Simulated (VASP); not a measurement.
# Lu2Br2F3 (C2/c) in VASP: single point with PBE

Aim: the single point of Lu2Br2F3 with PBE.

Everything below comes from runs of VASP 6.6.1. Logs are shortened: lines on timing, memory, paths and dates and some standing lists are left out, and cuts for length are marked.

**1. The cell of the first run**

The structure is monoclinic, space group C2/c (No. 15). Conventional cell: a = 14.909 Å, b = 6.614 Å, c = 7.140 Å, α = 90.00°, β = 106.20°, γ = 90.00°. Lu (site symmetry 1) has 3 F at 2.13 to 2.17 Å and 3 Br at 2.88 to 3.02 Å within 3.1 Å. Within 2.8 Å of F (site symmetry 1) lie 2 Lu at 2.13 to 2.17 Å. Within 2.8 Å of F (site symmetry 2) lie 2 Lu at 2.14 Å. Within 3.8 Å of Br (site symmetry 1) lie 3 Lu at 2.88 to 3.02 Å and 7 F at 3.30 to 3.78 Å and 2 Br at 3.67 Å.

**2. Single point, PBE**

File INCAR:

```
PREC = Accurate ; ENCUT = 600
EDIFF = 1E-6 ; ISMEAR = -1
SIGMA = 0.0175 ; LREAL = F
LASPH = T ; NELM = 120
ALGO = Normal ; ISIF = 2
LWAVE = F ; LCHARG = T
GGA = PE ; LELF = T
LVHAR = T ; NBANDS = 98
GGA_COMPAT = F
```

File KPOINTS:

```
Automatic mesh
0
Gamma
  3 3 3
```

File POSCAR:

```
Lu2Br2F3
1.0
    0.0000000000      6.6138146112      0.0000000000
    7.1316614129      0.0000000000     -0.3490078991
   -2.4277347161      3.3069073056     -7.0482931306
Lu F Br
4 6 4
Direct
    0.5185352981      0.3132457493      0.2948191411
    0.8133544392      0.1867542507      0.7051808589
    0.4814647019      0.6867542507      0.7051808589
    0.1866455608      0.8132457493      0.2948191411
    0.4209814971      1.0210024375      0.2596888181
    0.6806703152      0.4789975625      0.7403111819
    0.5790185029     -0.0210024375      0.7403111819
    0.3193296848      0.5210024375      0.2596888181
    0.7179606692      0.2500000000      0.0000000000
    0.2820393308      0.7500000000      0.0000000000
    0.2272566321      0.3381476019      0.6771875271
    0.9044441593      0.1618523981      0.3228124729
    0.7727433679      0.6618523981      0.3228124729
    0.0955558407      0.8381476019      0.6771875271
```

Potentials or basis: VASP PAW PBE potentials, release 64 (Lu, F, Br).

The run is started by

```sh
cat potpaw_PBE.64/Lu/POTCAR potpaw_PBE.64/F/POTCAR potpaw_PBE.64/Br/POTCAR > POTCAR
mpirun -np 1 vasp_std > vasp.out
```

OUTCAR:

```text
PREC = Accurate
   ENCUT = 600
   EDIFF = 1E-6
   ISMEAR = -1
   LREAL = F
   LASPH = T
   NELM = 120
   ISIF = 2
   GGA = PE

 ion  position               nearest neighbor table
   1  0.519  0.313  0.295-   8 2.13   9 2.14   5 2.17  11 2.88  12 2.89  13 3.02   3 3.63
   2  0.813  0.187  0.705-   7 2.13   9 2.14   6 2.17  12 2.88  11 2.89  14 3.02   4 3.63
   3  0.481  0.687  0.705-   6 2.13  10 2.14   7 2.17  13 2.88  14 2.89  11 3.02   1 3.63
   4  0.187  0.813  0.295-   5 2.13  10 2.14   8 2.17  14 2.88  13 2.89  12 3.02   2 3.63
   5  0.421  0.021  0.260-   4 2.13   1 2.17
   6  0.681  0.479  0.740-   3 2.13   2 2.17
   7  0.579  0.979  0.740-   2 2.13   3 2.17
   8  0.319  0.521  0.260-   1 2.13   4 2.17
   9  0.718  0.250  0.000-   1 2.14   2 2.14
  10  0.282  0.750  0.000-   3 2.14   4 2.14
  11  0.227  0.338  0.677-   1 2.88   2 2.89   3 3.02
  12  0.904  0.162  0.323-   2 2.88   1 2.89   4 3.02
  13  0.773  0.662  0.323-   3 2.88   4 2.89   1 3.02
  14  0.096  0.838  0.677-   4 2.88   3 2.89   2 3.02

  LATTYP: Found a base centered monoclinic cell.
 ALAT       =    14.9093704638
 B/A-ratio  =     0.4436011988
 C/A-ratio  =     0.4789066154
 COS(beta)  =    -0.2790616931

  Lattice vectors:

 A1 = (  -2.4277347161,  -3.3069073056,  -7.0482931306)
 A2 = (  -2.4277347161,   3.3069073056,  -7.0482931306)
 A3 = (   7.1316614129,   0.0000000000,  -0.3490078991)

Analysis of symmetry for initial positions (statically):
=====================================================================
 Subroutine PRICEL returns:
 Original cell was already a primitive cell.

 Routine SETGRP: Setting up the symmetry group for a
 base centered monoclinic supercell.

 Subroutine GETGRP returns: Found  4 space group operations
 (whereof  2 operations were pure point group operations)
 out of a pool of  4 trial point group operations.

The static configuration has the point symmetry S_2 .
 The point group associated with its full space group is C_2h.

Analysis of symmetry for dynamics (positions and initial velocities):
=====================================================================
 Subroutine PRICEL returns:
 Original cell was already a primitive cell.

 Routine SETGRP: Setting up the symmetry group for a
 base centered monoclinic supercell.

 Subroutine GETGRP returns: Found  4 space group operations
 (whereof  2 operations were pure point group operations)
 out of a pool of  4 trial point group operations.
[... 124 lines left out ...]
   EMIN   =  10.00;   EMAX   =-10.00  energy-range for DOS
   EFERMI =   0.00;   METHOD = LEGACY
   ISMEAR =    -1;   SIGMA  =   0.02  broadening in eV -4-tet -1-fermi 0-gaus
   EFERMI_NEDOS =   21; number of points for ismear=-14 and -15
   IALGO  =     38    algorithm
   IMIX   =      4    mixing-type and parameters
     AMIX     =   0.40;   BMIX     =  1.00
     AMIX_MAG =   1.60;   BMIX_MAG =  1.00
  volume/ion in A,a.u.               =      24.15       162.95
  Fermi-wavevector in a.u.,A,eV,Ry     =   1.301854  2.460148 23.059489  1.694825
  Thomas-Fermi vector in A             =   2.432961
   LORBIT       =      0    0 simple, 1 ext, 2 COOP (PROOUT), +10 PAW based schemes
   GGA     = PE    functional components
   LHFCALC =     F    Hartree Fock is set to
   AEXX    =    0.0000 exact exchange contribution
   IVDW    =     0    specifies the selected vdW correction
   LEPSILON=     F    determine dielectric tensor
   LRPA    =     F    only Hartree local field effects (RPA)
 non-spin polarized calculation
  energy-cutoff  :      600.00
  volume of cell :      338.05
 maximum number of plane-waves:     11299
 NGX is ok and might be reduce to    54

 number of electron     170.0000005 magnetization

 Free energy of the ion-electron system (eV)
  ---------------------------------------------------
  ext. energy  EPLUGINS =         0.00000000
  ---------------------------------------------------
  free energy    TOTEN  =       -74.51682242 eV

  energy without entropy =      -74.50045490  energy(sigma->0) =      -74.50863866

 E-fermi :   3.1419     XC(G=0):  -8.4940

 val. band max:        3.1321888592   @ k =   0.3333   0.0000  -0.0000
 cond. band min:       3.1526471556   @ k =   0.0000  -0.3333   0.3333
 fundamental gap:      0.0204582964
 Fermi energy:         3.1419251373

 k-point     1 :       0.0000    0.0000    0.0000
  band No.  band energies     occupation
      1     -55.2046      2.00000
      2     -55.2023      2.00000
      3     -55.2014      2.00000
      4     -55.2006      2.00000
      5     -26.5355      2.00000
      6     -26.5293      2.00000
[... 989 lines left out ...]
     96       5.6901      0.00000
     97       5.7768      0.00000
 [bands above 97 left out]

------------------------ aborting loop because EDIFF is reached ----------------------------------------

  FORCE on cell =-STRESS in cart. coord.  units (eV):
  Direction    XX          YY          ZZ          XY          YZ          ZX
  --------------------------------------------------------------------------------------
  -------------------------------------------------------------------------------------
  Total        1.0663558      0.4456083      0.7494984      0.0000000      0.0000000      0.0203109
  in kB        5.0538980      2.1119205      3.5521807      0.0000000      0.0000000      0.0962616
  external PRESSURE =       3.5726664 kB  Pullay stress =       0.0000000 kB

 VOLUME and BASIS-vectors are now :
 -----------------------------------------------------------------------------
  energy-cutoff  :      600.00
  volume of cell :      338.05
      direct lattice vectors                 reciprocal lattice vectors
     0.000000000  6.613814611  0.000000000     0.003414059  0.151198674  0.069763212
     7.131661413  0.000000000 -0.349007899     0.137895377  0.000000000 -0.047497087
    -2.427734716  3.306907306 -7.048293131    -0.006828118  0.000000000 -0.139526425

 POSITION                                       TOTAL-FORCE (eV/Angst)
 -----------------------------------------------------------------------------------
      1.51822      4.40444     -2.18730        -0.012602      0.093081     -0.109368
     -0.38012      7.71134     -5.03550         0.012602      0.093081      0.109368
      3.18571      5.51629     -5.21000         0.012602     -0.093081      0.109368
      5.08405      2.20938     -2.36180        -0.012602     -0.093081     -0.109368
     -0.48067      3.64306     -1.83769        -0.001251      0.038174      0.021520
      1.61877      6.94997     -5.38510         0.001251      0.038174     -0.021520
      5.18460      6.27766     -5.55961         0.001251     -0.038174     -0.021520
      3.08516      2.97075     -2.01220        -0.001251     -0.038174      0.021520
      1.78292      4.74846     -0.08725         0.000000      0.028333      0.000000
      5.34875      1.86536     -0.26176         0.000000     -0.028333      0.000000
      0.76752      3.74243     -4.89103        -0.001929     -0.001808     -0.010695
      0.37057      7.04934     -2.33176         0.001929     -0.001808      0.010695
      3.93640      6.17829     -2.50627         0.001929      0.001808      0.010695
      4.33335      2.87138     -5.06554        -0.001929      0.001808     -0.010695
 -----------------------------------------------------------------------------------
    total drift:                               -0.000000      0.000000      0.000000

  FREE ENERGIE OF THE ION-ELECTRON SYSTEM (eV)
  ---------------------------------------------------
  free  energy   TOTEN  =       -74.5168224183 eV

  energy  without entropy=      -74.5004549048  energy(sigma->0) =      -74.50863866
```

stdout:

```text
POSCAR found type information on POSCAR LuF Br
 POSCAR found :  3 types and      14 ions
 scaLAPACK will be used
 LDA part: xc-table for (Slater+PW92), standard interpolation
 POSCAR, INCAR and KPOINTS ok, starting setup
 FFT: planning ... GRIDC
 FFT: planning ... GRID_SOFT
 FFT: planning ... GRID
 WAVECAR not read
 entering main loop
```

It took 28 min on 1 thread of Intel Xeon 8259CL, shared host; peak memory 0.71 GiB.

What came out:

- Free energy: -74.5168 eV
- Pressure: 0.4 GPa
- Largest force: 0.144 eV/Å
- Band gap on the k mesh: zero (bands 85 and 86 overlap by 0.26 eV)

Forces on the atoms (eV/Å):
```
Lu  -0.013  0.093 -0.109
Lu   0.013  0.093  0.109
Lu   0.013 -0.093  0.109
Lu  -0.013 -0.093 -0.109
F   -0.001  0.038  0.022
F    0.001  0.038 -0.022
F    0.001 -0.038 -0.022
F   -0.001 -0.038  0.022
F    0.000  0.028  0.000
F    0.000 -0.028  0.000
Br  -0.002 -0.002 -0.011
Br   0.002 -0.002  0.011
Br   0.002  0.002  0.011
Br  -0.002  0.002 -0.011
```

Levels at points of the mesh, in eV from the Fermi level:
```csv
k point,band 82,band 83,band 84,band 85,band 86,band 87,band 88,band 89
"(0.00, 0.00, 0.00)",-5.07,-4.26,-4.22,-0.63,-0.20,0.81,0.88,0.96
```

Caveat: spin-orbit coupling is left out, which moves the levels of the heavy elements.

The gap in the log of VASP goes by the Fermi energy; the results here count the filled bands.